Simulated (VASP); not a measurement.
Crystal: SiC.

```
Si C
1.0
     3.07600    0.00000    0.00000
    -1.53800    2.66389    0.00000
     0.00000    0.00000    5.04800
Si C
2 2
Direct
  0.33333 0.66667 0.00000
  0.66667 0.33333 0.50000
  0.33333 0.66667 0.38500
  0.66667 0.33333 0.88500
```

| Quantity | Value |
| --- | --- |
| Program | VASP 6.6.1 |
| Task | relaxation of cell and atoms |
| Functional | r2SCAN |
| Potentials or basis | VASP PAW PBE potentials, release 64 (Si, C) |
| Cutoff | 600 eV |
| k mesh | 16 × 16 × 8 |
| Occupations | fermi-dirac, width 0.05 eV |
| Spin | no spin polarisation |

At the start: pressure -0.2 GPa; volume 10.34 Å³/atom.

**Question.** Where does the relaxation end?

**Answer.** Over 13 steps the energy falls by 9.3 meV/atom and the volume is 10.32 Å³/atom (-0.2 %); space group P6_3mc (No. 186, to 0.1 Å) before and after.

The path:
```
step  energy change (eV)  largest force (eV/Å)  pressure (GPa)  volume (Å³)
   1              0.0000                0.7709           -0.17        41.36
   2             -0.0060                0.6954            0.16        41.29
   3             -0.0345                0.0556           -0.26        41.33
   4             -0.0368                0.0158            0.30        41.23
   5             -0.0370                0.0022            0.16        41.25
   6             -0.0370                0.0005            0.17        41.25
   7             -0.0370                0.0017           -0.12        41.31
   8             -0.0370                0.0010           -0.02        41.28
   9             -0.0370                0.0007            0.02        41.28
  10             -0.0370                0.0008            0.02        41.28
  11             -0.0370                0.0009            0.01        41.28
  12             -0.0370                0.0009            0.01        41.28
  13             -0.0370                0.0016           -0.01        41.29
```

Final structure:
```
Si C
1.0
     3.07379    0.00000    0.00000
    -1.53689    2.66198    0.00000
     0.00000    0.00000    5.04563
Si C
2 2
Direct
  0.33333 0.66667 0.00461
  0.66667 0.33333 0.50461
  0.33333 0.66667 0.38039
  0.66667 0.33333 0.88039
```

Caveat: the PAW data sets were made with another functional, which shifts forces and pressure a little.

Time and hardware: the r2SCAN cell relaxation behind this (4 atoms in its input) took 55 min on one MPI rank of Intel Xeon 8259CL. The command was `mpirun -np 1 vasp_std > vasp.out`. The host was shared with other jobs, which can slow a run.
